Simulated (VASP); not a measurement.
A run of VASP 6.6.1 is set up as follows.

File INCAR:

```
SYSTEM = Cu
PREC     = Accurate       ! precision mode
ENCUT    = 600            ! plane-wave cutoff, eV
EDIFF    = 1E-7           ! SCF threshold, eV
ISMEAR   = -1             ! smearing method
SIGMA    = 0.05           ! smearing width, eV
LREAL    = .False.        ! projectors in reciprocal space
LASPH    = .True.         ! aspherical terms in the spheres
NELM     = 120            ! most SCF steps
ALGO     = Normal         ! electronic algorithm
ISIF     = 3              ! what is computed and relaxed
LWAVE    = .False.        ! write WAVECAR
LCHARG   = .False.        ! write CHGCAR
GGA      = PS             ! functional
IBRION   = 2              ! ionic algorithm
NSW      = 80             ! ionic steps
EDIFFG   = -0.02          ! ionic threshold
GGA_COMPAT= .False.      
NELMIN   = 4
```

Contents of KPOINTS:

```
Automatic mesh
0
Gamma
  11 11 11
  0 0 0
```

Contents of POSCAR:

```
Cu
1.0
    1.4350000000      1.4350000000      1.4350000000
   -1.4350000000      1.4350000000      1.4350000000
   -1.4350000000     -1.4350000000      1.4350000000
Cu
1
Direct
    0.0000000000      0.0000000000      0.0000000000
```

Potentials or basis: VASP PAW PBE potentials, release 64 (Cu).

Run with:

```bash
$ cat potpaw_PBE.64/Cu/POTCAR > POTCAR
$ mpirun -np 1 vasp_std > vasp.out
```

Question: Predict the relaxed cell.

Answer: a = 2.457 Å, b = 2.457 Å, c = 2.457 Å, α = 70.53°, β = 109.47°, γ = 70.53°.

Question: Predict the band gap on the k mesh.

Answer: Zero (an odd number of electrons rules out a gap without spin polarisation).

Question: Estimate the space group after relaxing (to 0.1 Å).

Answer: Im-3m (No. 229).

Final structure:
```
Cu
1.0
     1.41833    1.41833    1.41833
    -1.41833    1.41833    1.41833
    -1.41833   -1.41833    1.41833
Cu
1
Direct
  0.00000 0.00000 0.00000
```

Time and hardware: the PBEsol cell relaxation behind this needed 18 s on one MPI rank of Intel Xeon 8481C. The host was shared, so the time is rough.
